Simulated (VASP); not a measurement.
# Sc4Zn (Im-3m) in VASP: further runs

Sc4Zn is run at these levels: PBE; tasks: single point.

Program: VASP 6.6.1. These are calculated values, not measurements. Logs are shortened: lines on timing, memory, paths and dates and some standing lists are left out, and cuts for length are marked.

## 1. The cell of the first run

The structure is cubic, space group Im-3m (No. 229). Conventional cell: a = 6.352 Å, b = 6.352 Å, c = 6.352 Å, α = 90.00°, β = 90.00°, γ = 90.00°. Sc (site symmetry -3m) has 2 Zn at 2.75 Å and 6 Sc at 3.18 Å within 3.6 Å. Zn (site symmetry m-3m) has 8 Sc at 2.75 Å within 3.6 Å.

## 2. Single point, PBE, collinear spin

INCAR

```
SYSTEM = Sc4Zn
ALGO = Normal ; EDIFF = 1E-6
ENCUT = 520 ; GGA = PE
ISIF = 2 ; ISMEAR = 0
ISPIN = 2 ; LASPH = .TRUE.
LCHARG = .FALSE. ; LMAXMIX = 4
LORBIT = 11 ; LREAL = .FALSE.
LWAVE = .FALSE. ; MAGMOM = 0.32 0.32 0.32 0.32 0
NBANDS = 40 ; NELM = 150
PREC = Accurate ; SIGMA = 0.1
```

KPOINTS

```
k-points
0
G
  8 8 8
  0 0 0
```

POSCAR

```
Sc4Zn
1.0
   -3.1757827539      3.1757827539      3.1757827539
    3.1757827539     -3.1757827539      3.1757827539
    3.1757827539      3.1757827539     -3.1757827539
Sc Zn
4 1
Direct
    0.0000000000      0.0000000000      0.5000000000
    0.0000000000      0.5000000000      0.0000000000
    0.5000000000      0.0000000000      0.0000000000
    0.5000000000      0.5000000000      0.5000000000
    0.0000000000      0.0000000000      0.0000000000
```

Potentials or basis: VASP PAW PBE potentials, release 64 (Sc_sv, Zn).

Run with:

```sh
> cat potpaw_PBE.64/Sc_sv/POTCAR potpaw_PBE.64/Zn/POTCAR > POTCAR
> mpirun -np 1 vasp_std > vasp.out
```

OUTCAR:

```text
SYSTEM = Sc4Zn
   EDIFF = 1E-6
   ENCUT = 520
   GGA = PE
   ISIF = 2
   ISMEAR = 0
   ISPIN = 2
   LASPH = .TRUE.
   LORBIT = 11
   LREAL = .FALSE.
   NELM = 150
   PREC = Accurate

 ion  position               nearest neighbor table
   1  0.000  0.000  0.500-   5 2.75   5 2.75   4 3.18   2 3.18   3 3.18   2 3.18   3 3.18   4 3.18

   2  0.000  0.500  0.000-   5 2.75   5 2.75   4 3.18   1 3.18   3 3.18   1 3.18   4 3.18   3 3.18

   3  0.500  0.000  0.000-   5 2.75   5 2.75   4 3.18   1 3.18   4 3.18   2 3.18   1 3.18   2 3.18

   4  0.500  0.500  0.500-   5 2.75   5 2.75   3 3.18   1 3.18   3 3.18   2 3.18   1 3.18   2 3.18

   5  0.000  0.000  0.000-   1 2.75   2 2.75   3 2.75   4 2.75   1 2.75   2 2.75   3 2.75   4 2.75

  LATTYP: Found a body centered cubic cell.
 ALAT       =     6.3515655078

  Lattice vectors:

 A1 = (  -3.1757827539,   3.1757827539,   3.1757827539)
 A2 = (   3.1757827539,  -3.1757827539,   3.1757827539)
 A3 = (   3.1757827539,   3.1757827539,  -3.1757827539)

Analysis of symmetry for initial positions (statically):
=====================================================================
 Subroutine PRICEL returns:
 Original cell was already a primitive cell.

 Routine SETGRP: Setting up the symmetry group for a
 body centered cubic supercell.

 Subroutine GETGRP returns: Found 48 space group operations
 (whereof 48 operations were pure point group operations)
 out of a pool of 48 trial point group operations.

The static configuration has the point symmetry O_h .

Analysis of symmetry for dynamics (positions and initial velocities):
=====================================================================
 Subroutine PRICEL returns:
 Original cell was already a primitive cell.

 Routine SETGRP: Setting up the symmetry group for a
 body centered cubic supercell.

 Subroutine GETGRP returns: Found 48 space group operations
 (whereof 48 operations were pure point group operations)
 out of a pool of 48 trial point group operations.

The dynamic configuration has the point symmetry O_h .

Analysis of structural, dynamic, and magnetic symmetry:
=====================================================================
 Subroutine PRICEL returns:
 Original cell was already a primitive cell.

 Routine SETGRP: Setting up the symmetry group for a
 body centered cubic supercell.

 Subroutine GETGRP returns: Found 48 space group operations
 (whereof 48 operations were pure point group operations)
 out of a pool of 48 trial point group operations.

The overall configuration has the point symmetry O_h .

 Subroutine INISYM returns: Found 48 space group operations
 (whereof 48 operations are pure point group operations),
 and found     1 'primitive' translations

----------------------------------------------------------------------------------------

                                     Primitive cell

  volume of cell :     128.1186

  direct lattice vectors                    reciprocal lattice vectors
    -3.175782754  3.175782754  3.175782754     0.000000000  0.157441500  0.157441500
     3.175782754 -3.175782754  3.175782754     0.157441500  0.000000000  0.157441500
     3.175782754  3.175782754 -3.175782754     0.157441500  0.157441500  0.000000000

  length of vectors
     5.500617084  5.500617084  5.500617084     0.222655904  0.222655904  0.222655904

  position of ions in fractional coordinates (direct lattice)
     0.000000000  0.000000000  0.500000000
     0.000000000  0.500000000  0.000000000
     0.500000000  0.000000000  0.000000000
     0.500000000  0.500000000  0.500000000
     0.000000000  0.000000000  0.000000000

  ion indices of the primitive-cell ions
   primitive index   ion index
                 1           1
                 2           2
                 3           3
                 4           4
                 5           5

----------------------------------------------------------------------------------------

 KPOINTS: k-points

Automatic generation of k-mesh.
 Grid dimensions read from file:
 generate k-points for:    8    8    8

 Generating k-lattice:

  Cartesian coordinates                     Fractional coordinates (reciprocal lattice)
     0.000000000  0.019680187  0.019680187     0.125000000  0.000000000  0.000000000
     0.019680187  0.000000000  0.019680187     0.000000000  0.125000000  0.000000000
     0.019680187  0.019680187  0.000000000     0.000000000  0.000000000  0.125000000

  Length of vectors
     0.027831988  0.027831988  0.027831988

  Shift w.r.t. Gamma in fractional coordinates (k-lattice)
     0.000000000  0.000000000  0.000000000

 Subroutine IBZKPT returns following result:
 ===========================================

 Found     29 irreducible k-points:

 Following reciprocal coordinates:
            Coordinates               Weight
  0.000000  0.000000  0.000000      1.000000
  0.125000  0.000000  0.000000     12.000000
  0.250000  0.000000  0.000000     12.000000
  0.375000  0.000000  0.000000     12.000000
  0.500000  0.000000  0.000000      6.000000
  0.125000  0.125000  0.000000     24.000000
[... 16 lines left out ...]
 -0.250000  0.250000  0.250000      6.000000
 -0.375000  0.375000  0.250000     24.000000
 [... further k-points ...]
   k-points           NKPTS =     29   k-points in BZ     NKDIM =     29   number of bands    NBANDS=     40
   number of dos      NEDOS =    301   number of ions     NIONS =      5
   total plane-waves  NPLWV =  74088
   dimension x,y,z NGX =    42 NGY =   42 NGZ =   42
   dimension x,y,z NGXF=    84 NGYF=   84 NGZF=   84
   ions per type =               4   1
   NGX,Y,Z   is equivalent  to a cutoff of  12.69, 12.69, 12.69 a.u.
   NGXF,Y,Z  is equivalent  to a cutoff of  25.39, 25.39, 25.39 a.u.
 SYSTEM =  Sc4Zn
   PREC   = accura    normal or accurate (medium, high low for compatibility)
   ISTART =      0    job   : 0-new  1-cont  2-samecut
   ICHARG =      2    charge: 1-file 2-atom 10-const
   ISPIN  =      2    spin polarized calculation?
   LNONCOLLINEAR =      F non collinear calculations
   LSORBIT =      F    spin-orbit coupling
   LASPH  =      T    aspherical Exc in radial PAW
   ENCUT  =  520.0 eV  38.22 Ry    6.18 a.u.  10.23 10.23 10.23*2*pi/ulx,y,z
   NELM   =    150;   NELMIN=  2; NELMDL= -5     # of ELM steps
   EDIFF  = 0.1E-05   stopping-criterion for ELM
   LREAL  =      F    real-space projection
   EDIFFG = 0.1E-04   stopping-criterion for IOM
   NSW    =      0    number of steps for IOM
   IBRION =     -1    ionic relax: 0-MD 1-quasi-New 2-CG
   NFREE  =      0    steps in history (QN), initial steepest desc. (CG)
   ISIF   =      2    stress and relaxation
   ISYM   =      2    0-nonsym 1-usesym 2-fastsym
   POTIM  = 0.5000    time-step for ionic-motion
   TEBEG  =    0.0;   TEEND  =   0.0 temperature during run
   PSTRESS=    0.0 pullay stress
   NELECT =      56.0000    total number of electrons
   NUPDOWN=      -1.0000    fix difference up-down
   EMIN   =  10.00;   EMAX   =-10.00  energy-range for DOS
   EFERMI =   0.00;   METHOD = LEGACY
   ISMEAR =     0;   SIGMA  =   0.10  broadening in eV -4-tet -1-fermi 0-gaus
   EFERMI_NEDOS =   21; number of points for ismear=-14 and -15
   IALGO  =     38    algorithm
   IMIX   =      4    mixing-type and parameters
     AMIX     =   0.40;   BMIX     =  1.00
     AMIX_MAG =   1.60;   BMIX_MAG =  1.00
  volume/ion in A,a.u.               =      25.62       172.92
  Fermi-wavevector in a.u.,A,eV,Ry     =   1.242415  2.347824 21.001889  1.543595
  Thomas-Fermi vector in A             =   2.376771
   LORBIT       =     11    0 simple, 1 ext, 2 COOP (PROOUT), +10 PAW based schemes
   GGA     = PE    functional components
   LHFCALC =     F    Hartree Fock is set to
   AEXX    =    0.0000 exact exchange contribution
   IVDW    =     0    specifies the selected vdW correction
   LEPSILON=     F    determine dielectric tensor
   LRPA    =     F    only Hartree local field effects (RPA)
 spin polarized calculation
 Gauss-broadening in eV      SIGMA  =   0.10
  energy-cutoff  :      520.00
  volume of cell :      128.12
 maximum number of plane-waves:      3468
 NGX is ok and might be reduce to    42

 number of electron      55.9999997 magnetization       1.9726480

 Free energy of the ion-electron system (eV)
  ---------------------------------------------------
  ext. energy  EPLUGINS =         0.00000000
  ---------------------------------------------------
  free energy    TOTEN  =       -24.19085396 eV

  energy without entropy =      -24.14352554  energy(sigma->0) =      -24.16718975

 E-fermi :   2.9181     XC(G=0):  -9.4938

 val. band max:        2.9105185319   @ k =  -0.3750   0.5000   0.2500
 cond. band min:       2.9194090402   @ k =  -0.3750   0.5000   0.1250
 fundamental gap:      0.0088905083
 Fermi energy:         2.9181485552

 spin component 1

 k-point     1 :       0.0000    0.0000    0.0000
  band No.  band energies     occupation
      1     -47.0268      1.00000
      2     -46.9708      1.00000
      3     -46.9708      1.00000
      4     -46.9708      1.00000
      5     -25.8083      1.00000
      6     -25.8083      1.00000
[... 32 lines left out ...]
     39       5.0798      0.00000
[... 988 lines left out ...]
     39       5.0661      0.00000
     40       5.1417      0.00000

 [... further k-points ...]

 spin component 2

 k-point     1 :       0.0000    0.0000    0.0000
  band No.  band energies     occupation
      1     -46.7620      1.00000
      2     -46.7073      1.00000
      3     -46.7073      1.00000
      4     -46.7073      1.00000
      5     -25.5179      1.00000
      6     -25.5179      1.00000
[... 32 lines left out ...]
     39       5.2607      0.00000
[... 988 lines left out ...]
     39       5.3800      0.00000
     40       5.4616      0.00000

 [... further k-points ...]
[... 5 lines left out ...]
  --------------------------------------------------------------------------------------
  -------------------------------------------------------------------------------------
  Total        0.0700467      0.0700467      0.0700467      0.0000000      0.0000000     -0.0000000
  in kB        0.8759639      0.8759639      0.8759639      0.0000000      0.0000000     -0.0000000
  external PRESSURE =       0.8759639 kB  Pullay stress =       0.0000000 kB

 VOLUME and BASIS-vectors are now :
 -----------------------------------------------------------------------------
  energy-cutoff  :      520.00
  volume of cell :      128.12
      direct lattice vectors                 reciprocal lattice vectors
    -3.175782754  3.175782754  3.175782754     0.000000000  0.157441500  0.157441500
     3.175782754 -3.175782754  3.175782754     0.157441500  0.000000000  0.157441500
     3.175782754  3.175782754 -3.175782754     0.157441500  0.157441500  0.000000000

 POSITION                                       TOTAL-FORCE (eV/Angst)
 -----------------------------------------------------------------------------------
      1.58789      1.58789     -1.58789        -0.000000      0.000000     -0.000000
      1.58789     -1.58789      1.58789         0.000000     -0.000000      0.000000
     -1.58789      1.58789      1.58789        -0.000000      0.000000     -0.000000
      1.58789      1.58789      1.58789         0.000000     -0.000000     -0.000000
      0.00000      0.00000      0.00000         0.000000      0.000000     -0.000000
 -----------------------------------------------------------------------------------
    total drift:                               -0.000000     -0.000000      0.000000

  FREE ENERGIE OF THE ION-ELECTRON SYSTEM (eV)
  ---------------------------------------------------
  free  energy   TOTEN  =       -24.1908539615 eV

  energy  without entropy=      -24.1435255439  energy(sigma->0) =      -24.16718975

 total charge

# of ion       s       p       d       tot
------------------------------------------
    1        2.253   6.082   1.032   9.367
    2        2.253   6.082   1.032   9.367
    3        2.253   6.082   1.032   9.367
    4        2.253   6.082   1.032   9.367
    5        0.738   0.605   9.649  10.991
--------------------------------------------------
tot          9.751  24.931  13.778  48.461

 magnetization (x)

# of ion       s       p       d       tot
------------------------------------------
    1        0.013   0.016   0.302   0.330
    2        0.013   0.016   0.302   0.330
    3        0.013   0.016   0.302   0.330
    4        0.013   0.016   0.302   0.330
    5       -0.004   0.009   0.012   0.016
--------------------------------------------------
tot          0.048   0.071   1.218   1.337
```

Run time: 14 min. Hardware: 1 thread of Intel Xeon 8481C, shared host; peak memory 0.44 GiB.

What came out:

```yaml
Free_energy: -24.1909 eV
Pressure: 0.1 GPa
Band_gap_on_the_k_mesh: zero (filled and empty bands overlap)
Net_moment: 1.97 μB per cell
Site_moments: Sc +0.33; Zn +0.02 μB
Valence_electrons_inside_the_program's_atomic_spheres: Sc 9.37; Zn 10.99
```

Levels at points of the mesh, in eV from the Fermi level:
Spin up:
```csv
k point,band 25,band 26,band 27,band 28,band 29,band 30,band 31,band 32,band 33,band 34
"(0.00, 0.00, 0.00)",-1.18,-0.42,-0.42,-0.03,-0.03,-0.03,0.81,0.81,0.81,2.14
"(0.50, 0.00, 0.00)",-1.19,-1.16,-0.38,-0.05,0.07,0.13,0.15,0.51,0.74,1.19
"(0.50, 0.50, 0.50)",-2.63,-0.68,-0.68,-0.60,-0.60,-0.60,-0.02,-0.02,-0.02,1.62
```
Spin down:
```csv
k point,band 25,band 26,band 27,band 28,band 29,band 30
"(0.00, 0.00, 0.00)",-1.01,0.10,0.10,0.49,0.49,0.49
"(0.50, 0.00, 0.00)",-1.03,-0.95,-0.09,0.36,0.52,0.58
"(0.50, 0.50, 0.50)",-2.34,-0.40,-0.40,-0.31,-0.31,-0.31
```

## 3. Single point, PBE

This run uses another cell than the first one, of 18.08 Å³/atom.

INCAR

```
SYSTEM = Sc4Zn
ALGO = Normal ; EDIFF = 1E-6
ENCUT = 500 ; GGA = PE
GGA_COMPAT = .FALSE. ; ISIF = 2
ISMEAR = 0 ; LASPH = .TRUE.
LCHARG = .TRUE. ; LELF = .TRUE.
LREAL = .FALSE. ; LVHAR = .TRUE.
LWAVE = .FALSE. ; NBANDS = 36
NELM = 120 ; PREC = Accurate
SIGMA = 0.1
```

KPOINTS

```
k-points
0
G
  4 4 4
  0 0 0
```

POSCAR: that of step 2 with these lines changed.

```diff
@@ -2,5 +2,5 @@
 1.0
-   -3.1757827539      3.1757827539      3.1757827539
-    3.1757827539     -3.1757827539      3.1757827539
-    3.1757827539      3.1757827539     -3.1757827539
+   -2.8270366700      2.8270366700      2.8270366700
+    2.8270366700     -2.8270366700      2.8270366700
+    2.8270366700      2.8270366700     -2.8270366700
 Sc Zn
```

Potentials or basis: VASP PAW PBE potentials, release 64 (Sc_sv, Zn).

Run with:

```sh
> cat potpaw_PBE.64/Sc_sv/POTCAR potpaw_PBE.64/Zn/POTCAR > POTCAR
> mpirun -np 1 vasp_std > vasp.out
```

Wall time 50 s (1 thread of Intel Xeon 8481C, shared host); peak memory 0.2 GiB.

It converged, with:

```yaml
Free_energy: -21.3131 eV
Pressure: 31.8 GPa
Band_gap_on_the_k_mesh: zero (bands 28 and 29 overlap by 0.81 eV)
```

Levels at points of the mesh, in eV from the Fermi level:
```tsv
k point	band 24	band 25	band 26	band 27	band 28	band 29	band 30	band 31	band 32	band 33
(0.00, 0.00, 0.00)	-1.99	-1.99	-0.47	-0.47	0.51	0.51	0.51	1.92	1.92	1.92
(0.50, 0.00, 0.00)	-1.62	-1.60	-0.99	-0.60	0.11	0.28	0.59	0.76	0.84	1.13
(0.50, 0.50, 0.50)	-2.87	-2.87	-0.88	-0.88	-0.88	-0.30	-0.30	0.08	0.08	0.08
```

Caveat: the k points lie up to 0.39 Å⁻¹ apart, too coarse for converged energies and pressures of a metal.

## 4. Single point, PBE, collinear spin

This run uses another cell than the first one, of 25.50 Å³/atom.

INCAR

```
SYSTEM = Sc4Zn
PREC = Accurate ; ENCUT = 500
EDIFF = 1E-6 ; ISMEAR = 0
SIGMA = 0.1 ; LREAL = .FALSE.
LASPH = .TRUE. ; NELM = 200
ALGO = Normal ; ISIF = 2
LWAVE = .FALSE. ; LCHARG = .FALSE.
ISPIN = 2 ; MAGMOM = 1 1 1 1 0
LORBIT = 11 ; LMAXMIX = 4
GGA = PE ; NBANDS = 40
GGA_COMPAT = .FALSE.
```

KPOINTS

```
regular mesh
0
G
  4 4 4
  0 0 0
```

POSCAR: that of step 3 with these lines changed.

```diff
@@ -2,5 +2,5 @@
 1.0
-   -2.8270366700      2.8270366700      2.8270366700
-    2.8270366700     -2.8270366700      2.8270366700
-    2.8270366700      2.8270366700     -2.8270366700
+   -3.1707146775      3.1707146775      3.1707146775
+    3.1707146775     -3.1707146775      3.1707146775
+    3.1707146775      3.1707146775     -3.1707146775
 Sc Zn
```

Run with:

```sh
> cat potpaw_PBE.64/Sc_sv/POTCAR potpaw_PBE.64/Zn/POTCAR > POTCAR
> mpirun -np 1 vasp_std > vasp.out
```

Wall time 2.6 min (1 thread of Intel Xeon 8481C, shared host); peak memory 0.31 GiB.

The run converged. Its results:

* Free energy: -24.1805 eV
* Pressure: 0.3 GPa
* Net moment: 1.73 μB per cell
* Site moments: Sc +0.29; Zn +0.01 μB
* Valence electrons inside the program's atomic spheres: Sc 9.37; Zn 11.00

Levels at points of the mesh, in eV from the Fermi level:
Spin up:
| k point | band 25 | band 26 | band 27 | band 28 | band 29 | band 30 | band 31 | band 32 | band 33 | band 34 |
| --- | --- | --- | --- | --- | --- | --- | --- | --- | --- | --- |
| (0.00, 0.00, 0.00) | -1.20 | -0.42 | -0.42 | -0.02 | -0.02 | -0.02 | 0.82 | 0.82 | 0.82 | 2.14 |
| (0.50, 0.00, 0.00) | -1.19 | -1.15 | -0.38 | -0.05 | 0.08 | 0.14 | 0.15 | 0.51 | 0.73 | 1.19 |
| (0.50, 0.50, 0.50) | -2.63 | -0.67 | -0.67 | -0.61 | -0.61 | -0.61 | -0.01 | -0.01 | -0.01 | 1.62 |
Spin down:
```csv
k point,band 25,band 26,band 27,band 28,band 29,band 30
"(0.00, 0.00, 0.00)",-1.05,0.05,0.05,0.44,0.44,0.44
"(0.50, 0.00, 0.00)",-1.06,-0.98,-0.13,0.32,0.48,0.53
"(0.50, 0.50, 0.50)",-2.37,-0.43,-0.43,-0.35,-0.35,-0.35
```

## 5. Summary

| spin | cell | k mesh | cutoff (eV) | gap on the mesh (eV) | pressure (GPa) | moment (μB) |
| --- | --- | --- | --- | --- | --- | --- |
| collinear | a = 5.501 Å, angles 109.5°, 5 atoms | 8 × 8 × 8 | 520 | none | 0.1 | 1.97 |
| off | a = 4.897 Å, angles 109.5°, 5 atoms | 4 × 4 × 4 | 500 | none | 31.8 | - |
| collinear | a = 5.492 Å, angles 109.5°, 5 atoms | 4 × 4 × 4 | 500 | none | 0.3 | 1.73 |

Alike in all rows: task single point; level PBE; potentials or basis VASP PAW PBE potentials, release 64 (Sc_sv, Zn); smearing gaussian 0.1 eV.

Caveats: some runs use coarse meshes.

Total energies depend on the potentials used, so only differences within one code and one set of settings carry meaning.

The gap in the log of VASP goes by the Fermi energy; the results here count the filled bands.